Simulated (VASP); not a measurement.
The system is TiCo.

```
Ti Co
1.0
     2.98559    0.00000    0.00000
     0.00000    2.98559    0.00000
     0.00000    0.00000    2.98559
Ti Co
1 1
Direct
  0.00000 0.00000 0.00000
  0.50000 0.50000 0.50000
```

- Program: VASP 6.6.1
- Task: relaxation of cell and atoms
- Functional: PBEsol
- Potentials or basis: VASP PAW PBE potentials, release 64 (Ti_sv, Co)
- Cutoff: 600 eV
- k mesh: 14 × 14 × 14
- Occupations: gaussian, width 0.1 eV
- Spin: collinear spin, ferromagnetic start
- Starting moments: [0.0, 1.09] μB

At the start: pressure -8.2 GPa; volume 13.31 Å³/atom.

Where does the relaxation end?

Over 3 steps the energy falls by 18.0 meV/atom and the volume is 12.64 Å³/atom (-5.0 %); space group Pm-3m (No. 221, to 0.1 Å) before and after; moment 0.56 μB per cell.

Step by step:
| step | energy change (eV) | largest force (eV/Å) | pressure (GPa) | volume (Å³) |
| --- | --- | --- | --- | --- |
| 1 | 0.0000 | 0.0000 | -8.15 | 26.61 |
| 2 | -0.0011 | 0.0000 | 10.08 | 24.09 |
| 3 | -0.0360 | 0.0000 | -0.02 | 25.28 |

Final structure:
```xyz
2
Lattice="2.9349 0.0000 0.0000 0.0000 2.9349 0.0000 0.0000 0.0000 2.9349" Properties=species:S:1:pos:R:3 pbc="T T T"
Ti    0.0000    0.0000    0.0000
Co    1.4675    1.4675    1.4675
```

Caveat: the PAW data sets were made with another functional, which shifts forces and pressure a little.

Cost: the PBEsol cell relaxation behind this (2 atoms in its input) took 1.7 min of wall time on one MPI rank of Intel Xeon 6975P-C (Granite Rapids). Command: `mpirun -np 1 vasp_std > vasp.out`. The host was shared, so the time is rough.
